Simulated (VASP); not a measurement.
# WS2 (Tungstenite) (R3m) in VASP: a series of runs

The runs below take WS2 (Tungstenite) through single point, relaxation of cell and atoms, with PBE+D3(BJ).

All numbers are computed with VASP 6.6.1; they aren't measurements. Logs are shortened: lines on timing, memory, paths and dates and some standing lists are left out, and cuts for length are marked.

**1. The cell of the first run**

It takes space group R3m (No. 160, trigonal). The conventional cell has a = 3.157 Å, b = 3.157 Å, c = 18.117 Å, α = 90.00°, β = 90.00°, γ = 120.00°. W (site symmetry 3m) has 6 S at 2.41 Å and 6 W at 3.16 Å within 3.2 Å. Within 3.2 Å of S (site symmetry 3m) lie 3 W at 2.41 Å and 7 S at 3.15 to 3.16 Å. S (site symmetry 3m) has 3 W at 2.41 Å and 7 S at 3.15 to 3.16 Å within 3.2 Å.

**2. Single point, PBE+D3(BJ)**

INCAR reads:

```
ALGO     = Normal         # electronic algorithm
EDIFF    = 1E-7           # SCF threshold, eV
ENCUT    = 520            # plane-wave cutoff, eV
GGA      = PE             # functional
ISIF     = 2              # what is computed and relaxed
ISMEAR   = 0              # smearing method
IVDW     = 12             # dispersion correction
LASPH    = T              # aspherical terms in the spheres
LCHARG   = F              # write CHGCAR
LREAL    = F              # projectors in reciprocal space
LWAVE    = F              # write WAVECAR
NBANDS   = 20             # bands
NELM     = 100            # most SCF steps
PREC     = Accurate       # precision mode
SIGMA    = 0.02           # smearing width, eV
```

KPOINTS reads:

```
k-points
0
Gamma
  12 12 12
```

POSCAR reads:

```
WS2
1.0
    1.5785298442      0.9113646305      6.0389213181
   -1.5785298442      0.9113646305      6.0389213181
    0.0000000000     -1.8227292610      6.0389213181
W S
1 2
Direct
    0.0006559570      0.0006559570      0.0006559570
    0.2472102229      0.2472102229      0.2472102229
    0.4208338201      0.4208338201      0.4208338201
```

Potentials or basis: VASP PAW PBE potentials, release 64 (W_sv, S).

The run is started by

```
> cat potpaw_PBE.64/W_sv/POTCAR potpaw_PBE.64/S/POTCAR > POTCAR
> mpirun -np 1 vasp_std > vasp.out
```

OUTCAR:

```text
EDIFF = 1E-7
   ENCUT = 520
   GGA = PE
   ISIF = 2
   ISMEAR = 0
   IVDW = 12
   LASPH = T
   LREAL = F
   NELM = 100
   PREC = Accurate
 IVDW          = 12

 ion  position               nearest neighbor table
   1  0.001  0.001  0.001-   2 2.41   2 2.41   2 2.41   3 2.41   3 2.41   3 2.41
   2  0.247  0.247  0.247-   1 2.41   1 2.41   1 2.41
   3  0.421  0.421  0.421-   1 2.41   1 2.41   1 2.41

  LATTYP: Found a trigonal (rhomboedric) cell.
 ALAT       =     6.3080038558
 COS(alpha) =     0.8747575110

  Lattice vectors:

 A1 = (   1.5785298442,   0.9113646305,   6.0389213181)
 A2 = (  -1.5785298442,   0.9113646305,   6.0389213181)
 A3 = (   0.0000000000,  -1.8227292610,   6.0389213181)

Analysis of symmetry for initial positions (statically):
=====================================================================
 Subroutine PRICEL returns:
 Original cell was already a primitive cell.

 Routine SETGRP: Setting up the symmetry group for a
 trigonal (rhombohedral) supercell.

 Subroutine GETGRP returns: Found  6 space group operations
 (whereof  6 operations were pure point group operations)
 out of a pool of 12 trial point group operations.

The static configuration has the point symmetry C_3v.

Analysis of symmetry for dynamics (positions and initial velocities):
=====================================================================
 Subroutine PRICEL returns:
 Original cell was already a primitive cell.

 Routine SETGRP: Setting up the symmetry group for a
 trigonal (rhombohedral) supercell.

 Subroutine GETGRP returns: Found  6 space group operations
 (whereof  6 operations were pure point group operations)
 out of a pool of 12 trial point group operations.

The dynamic configuration has the point symmetry C_3v.

 Subroutine INISYM returns: Found  6 space group operations
 (whereof  6 operations are pure point group operations),
 and found     1 'primitive' translations

----------------------------------------------------------------------------------------

                                     Primitive cell

  volume of cell :      52.1261

  direct lattice vectors                    reciprocal lattice vectors
     1.578529844  0.911364631  6.038921318     0.316750426  0.182875943  0.055197496
    -1.578529844  0.911364631  6.038921318    -0.316750426  0.182875943  0.055197496
     0.000000000 -1.822729261  6.038921318     0.000000000 -0.365751887  0.055197496

  length of vectors
     6.308003856  6.308003856  6.308003856     0.369893507  0.369893507  0.369893507

[... 81 lines left out ...]
   NELM   =    100;   NELMIN=  2; NELMDL= -5     # of ELM steps
   EDIFF  = 0.1E-06   stopping-criterion for ELM
   LREAL  =      F    real-space projection
   EDIFFG = 0.1E-05   stopping-criterion for IOM
   NSW    =      0    number of steps for IOM
   IBRION =     -1    ionic relax: 0-MD 1-quasi-New 2-CG
   NFREE  =      0    steps in history (QN), initial steepest desc. (CG)
   ISIF   =      2    stress and relaxation
   ISYM   =      2    0-nonsym 1-usesym 2-fastsym
   POTIM  = 0.5000    time-step for ionic-motion
   TEBEG  =    0.0;   TEEND  =   0.0 temperature during run
   PSTRESS=    0.0 pullay stress
   NELECT =      26.0000    total number of electrons
   NUPDOWN=      -1.0000    fix difference up-down
   EMIN   =  10.00;   EMAX   =-10.00  energy-range for DOS
   EFERMI =   0.00;   METHOD = LEGACY
   ISMEAR =     0;   SIGMA  =   0.02  broadening in eV -4-tet -1-fermi 0-gaus
   EFERMI_NEDOS =   21; number of points for ismear=-14 and -15
   IALGO  =     38    algorithm
   IMIX   =      4    mixing-type and parameters
     AMIX     =   0.40;   BMIX     =  1.00
     AMIX_MAG =   1.60;   BMIX_MAG =  1.00
  volume/ion in A,a.u.               =      17.38       117.25
  Fermi-wavevector in a.u.,A,eV,Ry     =   1.298317  2.453463 22.934349  1.685627
  Thomas-Fermi vector in A             =   2.429653
   LORBIT       =      0    0 simple, 1 ext, 2 COOP (PROOUT), +10 PAW based schemes
   GGA     = PE    functional components
   LHFCALC =     F    Hartree Fock is set to
   AEXX    =    0.0000 exact exchange contribution
   IVDW    =    12    specifies the selected vdW correction
   LEPSILON=     F    determine dielectric tensor
   LRPA    =     F    only Hartree local field effects (RPA)
 non-spin polarized calculation
 Gauss-broadening in eV      SIGMA  =   0.02
  energy-cutoff  :      520.00
  volume of cell :       52.13
 maximum number of plane-waves:      1421
   NGX = 23   NGY = 23   NGZ = 23

 number of electron      25.9999999 magnetization

 Free energy of the ion-electron system (eV)
  ---------------------------------------------------
  ext. energy  EPLUGINS =         0.00000000
  ---------------------------------------------------
  free energy    TOTEN  =       -23.58800065 eV

  energy without entropy =      -23.58800065  energy(sigma->0) =      -23.58800065

 E-fermi :   7.9603     XC(G=0): -11.1021

 val. band max:        7.8299253641   @ k =   0.5000   0.5000   0.5000
 cond. band min:       8.7620122755   @ k =  -0.1667   0.1667   0.0000
 fundamental gap:      0.9320869114
 Fermi energy:         7.9603288082

 k-point     1 :       0.0000    0.0000    0.0000
  band No.  band energies     occupation
      1     -66.8746      2.00000
      2     -31.1330      2.00000
      3     -30.9549      2.00000
      4     -30.9549      2.00000
      5      -7.9176      2.00000
      6      -5.8596      2.00000
[... 541 lines left out ...]
     19      15.9487      0.00000
     20      16.0794      0.00000

 [... further k-points ...]

------------------------ aborting loop because EDIFF is reached ----------------------------------------

 Edisp (eV)   -1.31058

 E8    (eV) :    -0.5509

  FORCE on cell =-STRESS in cart. coord.  units (eV):
  Direction    XX          YY          ZZ          XY          YZ          ZX
  --------------------------------------------------------------------------------------
  -------------------------------------------------------------------------------------
  Total       0.00047     0.00047    -0.00478    -0.00000     0.00000     0.00000
  in kB       0.01441     0.01441    -0.14707    -0.00000     0.00000     0.00000
  external pressure =       -0.04 kB  Pullay stress =        0.00 kB

 VOLUME and BASIS-vectors are now :
 -----------------------------------------------------------------------------
  energy-cutoff  :      520.00
  volume of cell :       52.13
      direct lattice vectors                 reciprocal lattice vectors
     1.578529844  0.911364631  6.038921318     0.316750426  0.182875943  0.055197496
    -1.578529844  0.911364631  6.038921318    -0.316750426  0.182875943  0.055197496
     0.000000000 -1.822729261  6.038921318     0.000000000 -0.365751887  0.055197496

 POSITION                                       TOTAL-FORCE (eV/Angst)
 -----------------------------------------------------------------------------------
      0.00000      0.00000      0.01188         0.000000      0.000000     -0.001127
      0.00000      0.00000      4.47865         0.000000      0.000000     -0.000857
      0.00000      0.00000      7.62415         0.000000     -0.000000      0.001984
 -----------------------------------------------------------------------------------
    total drift:                                0.000000      0.000000      0.000166

  FREE ENERGIE OF THE ION-ELECTRON SYSTEM (eV)
  ---------------------------------------------------
  free  energy   TOTEN  =       -24.8985758163 eV

  energy  without entropy=      -24.8985758163  energy(sigma->0) =      -24.89857582
```

OSZICAR:

```text
N       E                     dE             d eps       ncg     rms          rms(c)
DAV:   1     0.199205440182E+03    0.19921E+03   -0.13091E+04  7560   0.130E+03
DAV:   2    -0.146289181729E+02   -0.21383E+03   -0.20694E+03  8840   0.344E+02
DAV:   3    -0.247818220893E+02   -0.10153E+02   -0.10048E+02  9532   0.704E+01
DAV:   4    -0.249245338308E+02   -0.14271E+00   -0.14260E+00  9120   0.900E+00
DAV:   5    -0.249269420210E+02   -0.24082E-02   -0.24081E-02  9380   0.123E+00    0.270E+01
DAV:   6    -0.237720709881E+02    0.11549E+01   -0.61840E+00  8316   0.169E+01    0.112E+01
DAV:   7    -0.236386257821E+02    0.13345E+00   -0.14289E+00  7916   0.676E+00    0.569E+00
DAV:   8    -0.235890595054E+02    0.49566E-01   -0.26941E-01  8744   0.350E+00    0.136E+00
DAV:   9    -0.235883284623E+02    0.73104E-03   -0.11652E-02  9544   0.753E-01    0.580E-01
DAV:  10    -0.235880282331E+02    0.30023E-03   -0.46031E-03  8728   0.469E-01    0.659E-02
DAV:  11    -0.235879866077E+02    0.41625E-04   -0.64066E-04  8492   0.167E-01    0.618E-02
DAV:  12    -0.235879970438E+02   -0.10436E-04   -0.79404E-05  8760   0.676E-02    0.133E-02
DAV:  13    -0.235880007866E+02   -0.37429E-05   -0.12857E-05  8664   0.261E-02    0.696E-03
DAV:  14    -0.235880005675E+02    0.21914E-06   -0.98962E-07  9124   0.607E-03    0.250E-03
DAV:  15    -0.235880006544E+02   -0.86926E-07   -0.35919E-07  8592   0.416E-03
   1 F= -.24898576E+02 E0= -.24898576E+02  d E =-.224856E-23
```

stdout:

```text
POSCAR found type information on POSCAR W S
 POSCAR found :  2 types and       3 ions
 scaLAPACK will be used
 LDA part: xc-table for (Slater+PW92), standard interpolation
 POSCAR, INCAR and KPOINTS ok, starting setup
 FFT: planning ... GRIDC
 FFT: planning ... GRID_SOFT
 FFT: planning ... GRID
 WAVECAR not read
 entering main loop
```

It took 7 min on 1 thread of Intel Xeon 6975P-C (Granite Rapids), shared host; peak memory 0.43 GiB.

Results:

| Property | Result |
| --- | --- |
| Free energy | -24.8986 eV |
| Pressure | 0.0 GPa |
| Band gap on the k mesh | 0.93 eV, indirect (least direct gap 1.92 eV) |
| Dispersion energy per atom | -0.437 eV |

Caveat: spin-orbit coupling is left out, which moves the levels of the heavy elements. A k mesh can miss the band edges.

**3. Relaxation of cell and atoms, PBE+D3(BJ)**

This run uses another cell than the first one, of 17.42 Å³/atom, 1.002 times its volume.

INCAR reads:

```
  PREC = Accurate
  ENCUT = 600
  EDIFF = 1E-6
  ISMEAR = 0
  SIGMA = 0.02
  LREAL = False
  LASPH = True
  NELM = 100
  ALGO = Normal
  ISIF = 3
  LWAVE = False
  LCHARG = False
  GGA = PE
  IVDW = 12
  IBRION = 2
  NSW = 100
  EDIFFG = -0.005
```

KPOINTS reads:

```
regular mesh
0
Gamma
  12 12 12
```

POSCAR reads:

```
WS2
1.0
    1.5785186058      0.9113581420      6.0539920334
   -1.5785186058      0.9113581420      6.0539920334
    0.0000000000     -1.8227162840      6.0539920334
W S
1 2
Direct
    0.0006376693      0.0006376693      0.0006376693
    0.2473398776      0.2473398776      0.2473398776
    0.4207224531      0.4207224531      0.4207224531
```

Potentials or basis: VASP PAW PBE potentials, release 64 (W_sv, S).

The run is started by

```
> cat potpaw_PBE.64/W_sv/POTCAR potpaw_PBE.64/S/POTCAR > POTCAR
> mpirun -np 1 vasp_std > vasp.out
```

Wall time 29 min (1 thread of Intel Xeon 6975P-C (Granite Rapids), shared host); peak memory 0.54 GiB.

It converged, with:

```
Free energy                            : -24.8994 eV
Relaxed volume                         : 17.40 Å³/atom
Relaxed cell                           : a = 6.318 Å, b = 6.318 Å, c = 6.318 Å, α = 28.94°, β = 28.94°, γ = 28.94°
Space group after relaxing (to 0.05 Å) : R3m (No. 160)
Energy gained by relaxing              : 0.0 meV/atom
Ionic steps                            : 8
Pressure after relaxing                : 0.0 GPa
Largest force after relaxing           : 0.005 eV/Å
Band gap on the k mesh                 : 0.94 eV, indirect (least direct gap 1.92 eV)
Dispersion energy per atom             : -0.436 eV
```

Forces in eV/Å, atoms in the order of the input:
```
W    0.000  0.000 -0.001
S    0.000  0.000 -0.004
S    0.000  0.000  0.005
```

Final structure:
```cif
data_structure
_symmetry_space_group_name_H-M 'P 1'
_symmetry_Int_Tables_number 1
_cell_length_a 6.3178
_cell_length_b 6.3178
_cell_length_c 6.3178
_cell_angle_alpha 28.938
_cell_angle_beta 28.938
_cell_angle_gamma 28.938
_cell_volume 52.21
loop_
_atom_site_label
_atom_site_type_symbol
_atom_site_fract_x
_atom_site_fract_y
_atom_site_fract_z
_atom_site_occupancy
W1 W 0.00066 0.00066 0.00066 1
S1 S 0.24735 0.24735 0.24735 1
S2 S 0.42069 0.42069 0.42069 1
```

Levels at points of the mesh, in eV from the valence-band top:
```
           k point  band 11  band 12  band 13  band 14  band 15  band 16
(0.00, 0.00, 0.00)    -2.32    -1.44    -1.33     2.14     2.14     2.45
(0.50, 0.00, 0.00)    -2.63    -1.83    -1.78     2.28     2.53     3.61
(0.50, 0.50, 0.00)    -3.31    -2.09    -1.61     2.23     2.69     3.15
(0.50, 0.50, 0.50)    -2.28    -2.28     0.00     2.22     2.22     2.31
```

Caveat: spin-orbit coupling is left out, which moves the levels of the heavy elements. A k mesh can miss the band edges.
